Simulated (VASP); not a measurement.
Here is a VASP 6.6.1 calculation.

File POSCAR:

```
MoS2
1.0
    3.1834838850      0.0000000000      0.0000000000
   -1.5917419425      2.7569779170      0.0000000000
    0.0000000000      0.0000000000     30.0399999981
S Mo
2 1
Direct
    0.6666666667      0.3333333333      0.2332773311
    0.6666666667      0.3333333333      0.3366294599
    0.3333333333      0.6666666667      0.2849533955
```

Contents of INCAR.step1:

```
SYSTEM = MoS2
ALGO = Normal ; DIPOL = 0.5 0.5 0.285
EDIFF = 1E-5 ; ENCUT = 440
GGA = PE ; GGA_COMPAT = .False.
IDIPOL = 3 ; ISMEAR = 0
LASPH = .True. ; LCHARG = .False.
LDIPOL = .True. ; LREAL = .False.
LWAVE = .True. ; NBANDS = 20
NELM = 120 ; NELMDL = -8
PREC = Accurate ; SIGMA = 0.03
```

The input INCAR.step2:

```
SYSTEM = MoS2
ALGO = Normal ; DIPOL = 0.5 0.5 0.285
EDIFF = 1E-6 ; ENCUT = 440
GGA_COMPAT = .False. ; IDIPOL = 3
ISIF = 2 ; ISMEAR = 0
ISTART = 1 ; LASPH = .True.
LCHARG = .True. ; LDIPOL = .True.
LELF = .True. ; LMIXTAU = .True.
LREAL = .False. ; LVACPOTAV = .True.
LVHAR = .True. ; LWAVE = .False.
METAGGA = R2SCAN ; NBANDS = 20
NELM = 120 ; PREC = Accurate
SIGMA = 0.03
```

Contents of KPOINTS:

```
k-points
0
Gamma
  12 12 1
  0 0 0
```

Potentials or basis: VASP PAW PBE potentials, release 64 (S, Mo_sv).

The run is started by

```bash
$ cat potpaw_PBE.64/S/POTCAR potpaw_PBE.64/Mo_sv/POTCAR > POTCAR
$ cp INCAR.step1 INCAR
$ mpirun -np 1 vasp_std > vasp.out
$ cp INCAR.step2 INCAR
$ mpirun -np 1 vasp_std > vasp.out
```

Q: What does it give for the largest force?

A: 0.006 eV/Å.

Q: Predict the band gap on the k mesh.

A: 1.69 eV (least direct gap 1.77 eV).

Forces in eV/Å, atoms in the order of the input:
```
S    0.000  0.000 -0.006
S    0.000  0.000  0.006
Mo   0.000  0.000  0.000
```

Caveat: the PAW data sets were made with another functional, which shifts forces and pressure a little.

Time and hardware: the r2SCAN single point behind this (3 atoms in its input) took 7.9 min on one MPI rank of Intel Xeon 8481C. The host was shared, so the time is rough.
